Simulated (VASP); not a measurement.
Wanted: the native input for a VASP 6.6.1 run.

```yaml
Task: single point
Functional: PBEsol
Potentials_or_basis: VASP PAW PBE potentials, release 64 (Ni, Al, F)
Cutoff: 520 eV
k_mesh: 10 × 10 × 1
Occupations: gaussian, width 0.1 eV
Spin: no spin polarisation
Dipole_correction: yes
Further_INCAR_settings: ALGO = Normal; EDIFF = 1e-06; NBANDS = 38
```

The structure of Al3Ni4F lies in POSCAR:

```
Al3Ni4F
1.0
    2.8621655520      0.0000000000      0.0000000000
    0.0000000000      2.8621655520      0.0000000000
    0.0000000000      0.0000000000     27.5864966560
Ni Al F
4 3 1
Direct
    0.5000000000      0.5000000000      0.3081217636
    0.5000000000      0.5000000000      0.4118741750
    0.5000000000      0.5000000000      0.5151566241
    0.5000000000      0.5000000000      0.6155564649
    0.0000000000      0.0000000000      0.3599979693
    0.0000000000      0.0000000000      0.4633164702
    0.0000000000      0.0000000000      0.5667937095
    0.0000000000      0.5000000000      0.6615688239
```

The input as run:

INCAR

```
PREC     = Accurate       # precision mode
ENCUT    = 520            # plane-wave cutoff, eV
EDIFF    = 1E-6           # SCF threshold, eV
ISMEAR   = 0              # smearing method
SIGMA    = 0.1            # smearing width, eV
LREAL    = F              # projectors in reciprocal space
LASPH    = T              # aspherical terms in the spheres
NELM     = 100            # most SCF steps
ALGO     = Normal         # electronic algorithm
ISIF     = 2              # what is computed and relaxed
LWAVE    = F              # write WAVECAR
LCHARG   = T              # write CHGCAR
LDIPOL   = T            
IDIPOL   = 3            
DIPOL    = 0.5 0.5 0.488
GGA      = PS             # functional
LELF     = T              # ELF
LVHAR    = T            
LVACPOTAV= T            
NBANDS   = 38             # bands
```

KPOINTS

```
regular mesh
0
Gamma
  10 10 1
```

Potentials or basis: VASP PAW PBE potentials, release 64 (Ni, Al, F).

Command:

```console
$ cat potpaw_PBE.64/Ni/POTCAR potpaw_PBE.64/Al/POTCAR potpaw_PBE.64/F/POTCAR > POTCAR
$ mpirun -np 1 vasp_std > vasp.out
```

Results of the run:

```
Largest force          : 0.994 eV/Å
Band gap on the k mesh : zero (band 28 reaches 0.26 eV, above the bottom of band 29 at -0.67 eV)
```

Caveat: the PAW data sets were made with another functional, which shifts forces and pressure a little; the run has no spin polarisation.

Wall time 15 min on 1 thread of Intel Xeon 6975P-C, with other jobs on the host, peak memory 0.52 GiB.
